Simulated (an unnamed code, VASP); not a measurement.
Two plane-wave programs on Be2SbP3

```
CELL_PARAMETERS angstrom
3.18488 -3.34160 0.00000
3.18488 3.34160 0.00000
0.00000 0.00000 7.51425
ATOMIC_POSITIONS crystal
Be 0.25544 0.74456 0.96492
Be 0.74456 0.25544 0.96492
Sb 0.00000 0.00000 0.69110
P 0.00000 0.00000 0.15943
P 0.73207 0.73207 0.95410
P 0.26793 0.26793 0.95410
```

Alike in both runs: functional PBE; k mesh 4 × 4 × 4; occupations gaussian, width 0.1 eV; no spin polarisation.

The unnamed code relaxed the structure, and its values are those at the end. VASP's run is a single point on that final structure, the one shown.

|  | VASP | unnamed code |
| --- | --- | --- |
| version | VASP 6.6.1 | unnamed code |
| potentials or method | VASP PAW PBE potentials, release 64 (Be, Sb, P) | scalar-relativistic, plane waves, PAW |
| plane-wave cutoff (eV) | 520 | 420 |
| valence electrons in the cell | 24 | 34 |

|  | VASP | unnamed code | unnamed code less VASP |
| --- | --- | --- | --- |
| gap on the k mesh at the Fermi level (eV) | 0.14 | 0.14 | +0.001 |
| least direct gap on the mesh (eV) | 0.14 | 0.14 | +0.001 |
| pressure (GPa) | 0.0 | 0.0 | +0.03 |
| rms of the force components (eV/Å) | 0.026 | 0.012 | -0.0140 |

VASP's potentials hold 24 valence electrons a cell and the unnamed code's 34, so a difference there can come from the potentials and not from the codes.

Neither program's run includes spin-orbit coupling.

How long it took:

|  | unnamed code | VASP |
| --- | --- | --- |
| wall time | 80 s | not given |
| run on | 1 thread | 1 core |
| processor | Intel Xeon 6975P-C (Granite Rapids) | virtual AMD Turin |
| launch command | `dft run input.yaml --threads 1 --pin off --max-ram 2560MiB --backend cpu --events-out ev --progress --plain --runs-dir out` | `mpirun -np 1 vasp_std > vasp.out` |

Each run was timed once on a shared host, so it is rough. The unnamed code's time covers its whole relaxation, of 23 steps. The unnamed code was a development build.
